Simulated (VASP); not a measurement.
# Mo (Im-3m) in VASP: single point with r2SCAN

Aim: the single point of Mo with r2SCAN.

Everything below comes from runs of VASP 6.6.1. Logs are shortened: lines on timing, memory, paths and dates and some standing lists are left out, and cuts for length are marked.

## 1. The cell of the first run

The structure is cubic, space group Im-3m (No. 229). Conventional cell: a = 3.153 Å, b = 3.153 Å, c = 3.153 Å, α = 90.00°, β = 90.00°, γ = 90.00°. Within 3.6 Å of Mo (site symmetry m-3m) lie 14 Mo at 2.73 to 3.15 Å.

## 2. Single point, r2SCAN

Input file POSCAR:

```
Mo
1.0
   -1.5765645535      1.5765645535      1.5765645535
    1.5765645535     -1.5765645535      1.5765645535
    1.5765645535      1.5765645535     -1.5765645535
Mo
1
Direct
    0.0000000000      0.0000000000      0.0000000000
```

Input file INCAR.step1:

```
  PREC = Accurate
  ENCUT = 550
  ISMEAR = -1
  SIGMA = 0.1
  LREAL = F
  LASPH = T
  NELM = 120
  NBANDS = 13
  GGA = PE
  ALGO = Normal
  EDIFF = 1E-5
  LWAVE = T
  LCHARG = F
  GGA_COMPAT = F
```

Input file INCAR.step2:

```
  PREC = Accurate
  ENCUT = 550
  EDIFF = 1E-6
  ISMEAR = -1
  SIGMA = 0.1
  LREAL = F
  LASPH = T
  NELM = 120
  ALGO = Normal
  ISIF = 2
  LWAVE = F
  LCHARG = F
  METAGGA = R2SCAN
  LMIXTAU = T
  NBANDS = 13
  ISTART = 1
  GGA_COMPAT = F
```

Input file KPOINTS:

```
Automatic mesh
0
Gamma
  23 23 23
```

Potentials or basis: VASP PAW PBE potentials, release 64 (Mo_sv).

Run with:

```sh
cat potpaw_PBE.64/Mo_sv/POTCAR > POTCAR
cp INCAR.step1 INCAR
mpirun -np 1 vasp_std > vasp.out
cp INCAR.step2 INCAR
mpirun -np 1 vasp_std > vasp.out
```

OUTCAR:

```text
PREC = Accurate
   ENCUT = 550
   EDIFF = 1E-6
   ISMEAR = -1
   LREAL = F
   LASPH = T
   NELM = 120
   ISIF = 2
   METAGGA = R2SCAN
   ISTART = 1

 ion  position               nearest neighbor table
   1  0.000  0.000  0.000-

  LATTYP: Found a body centered cubic cell.
 ALAT       =     3.1531291070

  Lattice vectors:

 A1 = (  -1.5765645535,   1.5765645535,   1.5765645535)
 A2 = (   1.5765645535,  -1.5765645535,   1.5765645535)
 A3 = (   1.5765645535,   1.5765645535,  -1.5765645535)

Analysis of symmetry for initial positions (statically):
=====================================================================
 Subroutine PRICEL returns:
 Original cell was already a primitive cell.

 Routine SETGRP: Setting up the symmetry group for a
 body centered cubic supercell.

 Subroutine GETGRP returns: Found 48 space group operations
 (whereof 48 operations were pure point group operations)
 out of a pool of 48 trial point group operations.

The static configuration has the point symmetry O_h .

Analysis of symmetry for dynamics (positions and initial velocities):
=====================================================================
 Subroutine PRICEL returns:
 Original cell was already a primitive cell.

 Routine SETGRP: Setting up the symmetry group for a
 body centered cubic supercell.

 Subroutine GETGRP returns: Found 48 space group operations
 (whereof 48 operations were pure point group operations)
 out of a pool of 48 trial point group operations.

The dynamic configuration has the point symmetry O_h .

 Subroutine INISYM returns: Found 48 space group operations
 (whereof 48 operations are pure point group operations),
 and found     1 'primitive' translations

----------------------------------------------------------------------------------------

                                     Primitive cell

  volume of cell :      15.6746

  direct lattice vectors                    reciprocal lattice vectors
    -1.576564553  1.576564553  1.576564553     0.000000000  0.317145276  0.317145276
     1.576564553 -1.576564553  1.576564553     0.317145276  0.000000000  0.317145276
     1.576564553  1.576564553 -1.576564553     0.317145276  0.317145276  0.000000000

  length of vectors
     2.730689908  2.730689908  2.730689908     0.448511150  0.448511150  0.448511150

  position of ions in fractional coordinates (direct lattice)
     0.000000000  0.000000000  0.000000000

  ion indices of the primitive-cell ions
   primitive index   ion index
                 1           1

----------------------------------------------------------------------------------------

 KPOINTS: Automatic mesh

Automatic generation of k-mesh.
 Grid dimensions read from file:
 generate k-points for:   23   23   23

 Generating k-lattice:

  Cartesian coordinates                     Fractional coordinates (reciprocal lattice)
     0.000000000  0.013788925  0.013788925     0.043478261  0.000000000  0.000000000
     0.013788925  0.000000000  0.013788925     0.000000000  0.043478261  0.000000000
     0.013788925  0.013788925  0.000000000     0.000000000  0.000000000  0.043478261

  Length of vectors
     0.019500485  0.019500485  0.019500485

  Shift w.r.t. Gamma in fractional coordinates (k-lattice)
     0.000000000  0.000000000  0.000000000

 Subroutine IBZKPT returns following result:
 ===========================================

 Found    364 irreducible k-points:

 Following reciprocal coordinates:
            Coordinates               Weight
  0.000000  0.000000  0.000000      1.000000
  0.043478  0.000000  0.000000     12.000000
  0.086957  0.000000  0.000000     12.000000
  0.130435  0.000000  0.000000     12.000000
  0.173913  0.000000  0.000000     12.000000
  0.217391  0.000000  0.000000     12.000000
[... 16 lines left out ...]
  0.478261  0.043478  0.000000     24.000000
  0.086957  0.086957  0.000000     24.000000
 [... further k-points ...]
   k-points           NKPTS =    364   k-points in BZ     NKDIM =    364   number of bands    NBANDS=     13
   number of dos      NEDOS =    301   number of ions     NIONS =      1
   total plane-waves  NPLWV =  13824
   dimension x,y,z NGX =    24 NGY =   24 NGZ =   24
   dimension x,y,z NGXF=    48 NGYF=   48 NGZF=   48
   ions per type =               1
   NGX,Y,Z   is equivalent  to a cutoff of  14.61, 14.61, 14.61 a.u.
   NGXF,Y,Z  is equivalent  to a cutoff of  29.22, 29.22, 29.22 a.u.
 SYSTEM =  unknown system
   PREC   = accura    normal or accurate (medium, high low for compatibility)
   ISTART =      1    job   : 0-new  1-cont  2-samecut
   ICHARG =      0    charge: 1-file 2-atom 10-const
   ISPIN  =      1    spin polarized calculation?
   LNONCOLLINEAR =      F non collinear calculations
   LSORBIT =      F    spin-orbit coupling
   LASPH  =      T    aspherical Exc in radial PAW
   ENCUT  =  550.0 eV  40.42 Ry    6.36 a.u.   5.22  5.22  5.22*2*pi/ulx,y,z
   NELM   =    120;   NELMIN=  2; NELMDL=  0     # of ELM steps
   EDIFF  = 0.1E-05   stopping-criterion for ELM
   LREAL  =      F    real-space projection
   EDIFFG = 0.1E-04   stopping-criterion for IOM
   NSW    =      0    number of steps for IOM
   IBRION =     -1    ionic relax: 0-MD 1-quasi-New 2-CG
   NFREE  =      0    steps in history (QN), initial steepest desc. (CG)
   ISIF   =      2    stress and relaxation
   ISYM   =      2    0-nonsym 1-usesym 2-fastsym
   POTIM  = 0.5000    time-step for ionic-motion
   TEBEG  =    0.0;   TEEND  =   0.0 temperature during run
   PSTRESS=    0.0 pullay stress
   NELECT =      14.0000    total number of electrons
   NUPDOWN=      -1.0000    fix difference up-down
   EMIN   =  10.00;   EMAX   =-10.00  energy-range for DOS
   EFERMI =   0.00;   METHOD = LEGACY
   ISMEAR =    -1;   SIGMA  =   0.10  broadening in eV -4-tet -1-fermi 0-gaus
   EFERMI_NEDOS =   21; number of points for ismear=-14 and -15
   IALGO  =     38    algorithm
   IMIX   =      4    mixing-type and parameters
     AMIX     =   0.40;   BMIX     =  1.00
     AMIX_MAG =   1.60;   BMIX_MAG =  1.00
  volume/ion in A,a.u.               =      15.67       105.78
  Fermi-wavevector in a.u.,A,eV,Ry     =   1.576591  2.979325 33.819181  2.485640
  Thomas-Fermi vector in A             =   2.677401
   LORBIT       =      0    0 simple, 1 ext, 2 COOP (PROOUT), +10 PAW based schemes
   METAGGA = R2SCAN    functional components
   LHFCALC =     F    Hartree Fock is set to
   AEXX    =    0.0000 exact exchange contribution
   IVDW    =     0    specifies the selected vdW correction
   LEPSILON=     F    determine dielectric tensor
   LRPA    =     F    only Hartree local field effects (RPA)
 non-spin polarized calculation
  energy-cutoff  :      550.00
  volume of cell :       15.67
 maximum number of plane-waves:       474
 NGX is ok and might be reduce to    24

 number of electron      14.0000002 magnetization

 Free energy of the ion-electron system (eV)
  ---------------------------------------------------
  ext. energy  EPLUGINS =         0.00000000
  ---------------------------------------------------
  free energy    TOTEN  =       -26.08874575 eV

  energy without entropy =      -26.07151250  energy(sigma->0) =      -26.08012913

 E-fermi :  12.5151     XC(G=0): -14.6201

 val. band max:       12.4885656772   @ k =  -0.3043   0.3478   0.1739
 cond. band min:      12.5530866588   @ k =  -0.3478   0.3478   0.2174
 fundamental gap:      0.0645209816
 Fermi energy:        12.5151356782

 k-point     1 :       0.0000    0.0000    0.0000
  band No.  band energies     occupation
      1     -50.7209      2.00000
      2     -23.1991      2.00000
      3     -23.1991      2.00000
      4     -23.1991      2.00000
      5       4.8509      2.00000
      6      11.0866      2.00000
      7      11.0866      2.00000
      8      11.0866      2.00000
      9      14.4117      0.00000
     10      14.4117      0.00000
     11      27.9968      0.00000
     12      27.9968      0.00000
     13      27.9968      0.00000

 k-point     2 :       0.0435    0.0000    0.0000
  band No.  band energies     occupation
      1     -50.7157      2.00000
      2     -23.2288      2.00000
      3     -23.2082      2.00000
      4     -23.1993      2.00000
      5       4.9394      2.00000
      6      11.0359      2.00000
      7      11.0784      2.00000
      8      11.1685      2.00000
      9      14.3336      0.00000
     10      14.4121      0.00000
     11      28.0640      0.00000
     12      28.1453      0.00000
     13      28.1712      0.00000

 k-point     3 :       0.0870    0.0000    0.0000
  band No.  band energies     occupation
      1     -50.7003      2.00000
      2     -23.3154      2.00000
      3     -23.2347      2.00000
      4     -23.1999      2.00000
      5       5.1973      2.00000
      6      10.8910      2.00000
      7      11.0466      2.00000
      8      11.4123      1.99997
      9      14.1379      0.00000
     10      14.4156      0.00000
     11      28.2412      0.00000
     12      28.5825      0.00000
     13      28.6376      0.00000

 k-point     4 :       0.1304    0.0000    0.0000
  band No.  band energies     occupation
      1     -50.6758      2.00000
      2     -23.4510      2.00000
      3     -23.2765      2.00000
      4     -23.2009      2.00000
      5       5.6000      2.00000
      6      10.6708      2.00000
      7      10.9767      2.00000
      8      11.8115      1.99824
      9      13.9188      0.00000
     10      14.4282      0.00000
     11      28.4482      0.00000
     12      29.2319      0.00000
     13      29.2864      0.00000

 k-point     5 :       0.1739    0.0000    0.0000
  band No.  band energies     occupation
      1     -50.6440      2.00000
      2     -23.6237      2.00000
      3     -23.3302      2.00000
      4     -23.2023      2.00000
      5       6.0998      2.00000
      6      10.4011      2.00000
      7      10.8741      2.00000
      8      12.3552      1.66390
      9      13.7732      0.00001
     10      14.4575      0.00000
     11      28.5365      0.00000
     12      29.6904      0.00000
     13      30.2255      0.00000
[... 257 lines left out ...]
 k-point    22 :       0.4348    0.0435    0.0000
  band No.  band energies     occupation
      1     -50.4350      2.00000
      2     -24.6584      2.00000
      3     -23.6711      2.00000
      4     -23.2229      2.00000
      5       7.0190      2.00000
      6       8.9846      2.00000
      7      13.4868      0.00012
      8      14.3908      0.00000
      9      15.2277      0.00000
     10      17.3773      0.00000
     11      24.8938      0.00000
     12      25.2639      0.00000
     13      30.9123      0.00000

 k-point    23 :       0.4783    0.0435    0.0000
  band No.  band energies     occupation
      1     -50.4295      2.00000
      2     -24.6837      2.00000
      3     -23.6798      2.00000
      4     -23.2231      2.00000
      5       6.9861      2.00000
      6       8.9528      2.00000
      7      13.7315      0.00001
      8      14.3596      0.00000
      9      15.2926      0.00000
     10      17.5745      0.00000
     11      24.6447      0.00000
     12      25.1318      0.00000
     13      30.6257      0.00000

 k-point    24 :       0.0870    0.0870    0.0000
  band No.  band energies     occupation
      1     -50.6618      2.00000
      2     -23.5272      2.00000
      3     -23.2744      2.00000
      4     -23.2279      2.00000
      5       5.8333      2.00000
      6      10.6477      2.00000
      7      10.7739      2.00000
      8      12.1141      1.96438
      9      13.7492      0.00001
     10      14.5114      0.00000
     11      28.7079      0.00000
     12      29.3949      0.00000
     13      29.5712      0.00000

 [... further k-points ...]

------------------------ aborting loop because EDIFF is reached ----------------------------------------

  FORCE on cell =-STRESS in cart. coord.  units (eV):
  Direction    XX          YY          ZZ          XY          YZ          ZX
  --------------------------------------------------------------------------------------
  -------------------------------------------------------------------------------------
  Total        0.0519338      0.0519338      0.0519338     -0.0000000      0.0000000     -0.0000000
  in kB        5.3084210      5.3084210      5.3084210     -0.0000000      0.0000000     -0.0000000
  external PRESSURE =       5.3084210 kB  Pullay stress =       0.0000000 kB

 VOLUME and BASIS-vectors are now :
 -----------------------------------------------------------------------------
  energy-cutoff  :      550.00
  volume of cell :       15.67
      direct lattice vectors                 reciprocal lattice vectors
    -1.576564553  1.576564553  1.576564553     0.000000000  0.317145276  0.317145276
     1.576564553 -1.576564553  1.576564553     0.317145276  0.000000000  0.317145276
     1.576564553  1.576564553 -1.576564553     0.317145276  0.317145276  0.000000000

 POSITION                                       TOTAL-FORCE (eV/Angst)
 -----------------------------------------------------------------------------------
      0.00000      0.00000      0.00000        -0.000000      0.000000      0.000000
 -----------------------------------------------------------------------------------
    total drift:                               -0.000000      0.000000      0.000000

  FREE ENERGIE OF THE ION-ELECTRON SYSTEM (eV)
  ---------------------------------------------------
  free  energy   TOTEN  =       -26.0887457519 eV

  energy  without entropy=      -26.0715125015  energy(sigma->0) =      -26.08012913
```

It took 5.9 min on 1 thread of Intel Xeon 8481C, shared host; peak memory 0.2 GiB.

Results:

| Item | Value |
| --- | --- |
| Free energy | -26.0887 eV |
| Pressure | 0.5 GPa |
| Band gap on the k mesh | zero (bands 7 and 8 overlap by 5.41 eV) |

Levels at points of the mesh, in eV from the Fermi level:
```csv
k point,band 3,band 4,band 5,band 6,band 7,band 8,band 9,band 10,band 11,band 12
"(0.00, 0.00, 0.00)",-35.71,-35.71,-7.66,-1.43,-1.43,-1.43,1.90,1.90,15.48,15.48
```

Caveat: the PAW data sets were made with another functional, which shifts forces and pressure a little.

The gap in the log of VASP goes by the Fermi energy; the results here count the filled bands.